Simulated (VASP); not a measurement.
The system is PbS.

```
Pb S
1.0
     0.00000    2.94850    2.94850
     2.94850    0.00000    2.94850
     2.94850    2.94850    0.00000
Pb S
1 1
Direct
  0.00000 0.00000 0.00000
  0.50000 0.50000 0.50000
```

```yaml
Program: VASP 6.6.1
Task: relaxation of cell and atoms
Functional: PBE
Potentials_or_basis: VASP PAW PBE potentials, release 64 (Pb_d, S)
Cutoff: 500 eV
k_mesh: 5 × 5 × 5, shifted
Occupations: methfessel-paxton, width 0.01 eV
Spin: no spin polarisation
```

At the start: pressure 3.3 GPa; volume 25.63 Å³/atom.

Problem. Where does the relaxation end?

Solution. Over 3 steps the energy falls by 14.6 meV/atom and the volume is 27.10 Å³/atom (+5.7 %); space group Fm-3m (No. 225, to 0.1 Å) before and after.

The path:
```
step  energy change (eV)  largest force (eV/Å)  pressure (GPa)  volume (Å³)
   1              0.0000                0.0000            3.33        51.27
   2             -0.0255                0.0000           -1.03        55.33
   3             -0.0291                0.0000            0.01        54.21
```

Final structure:
```cif
data_structure
_symmetry_space_group_name_H-M 'P 1'
_symmetry_Int_Tables_number 1
_cell_length_a 4.2480
_cell_length_b 4.2480
_cell_length_c 4.2480
_cell_angle_alpha 60.000
_cell_angle_beta 60.000
_cell_angle_gamma 60.000
_cell_volume 54.21
loop_
_atom_site_label
_atom_site_type_symbol
_atom_site_fract_x
_atom_site_fract_y
_atom_site_fract_z
_atom_site_occupancy
Pb1 Pb 0.00000 0.00000 0.00000 1
S1 S 0.50000 0.50000 0.50000 1
```

The PBE cell relaxation behind this (2 atoms in its input) took 11 min of wall time on one MPI rank of Intel Xeon (Emerald Rapids). Launch command: `mpirun -np 1 vasp_std > vasp.out`. The host was shared with other jobs.
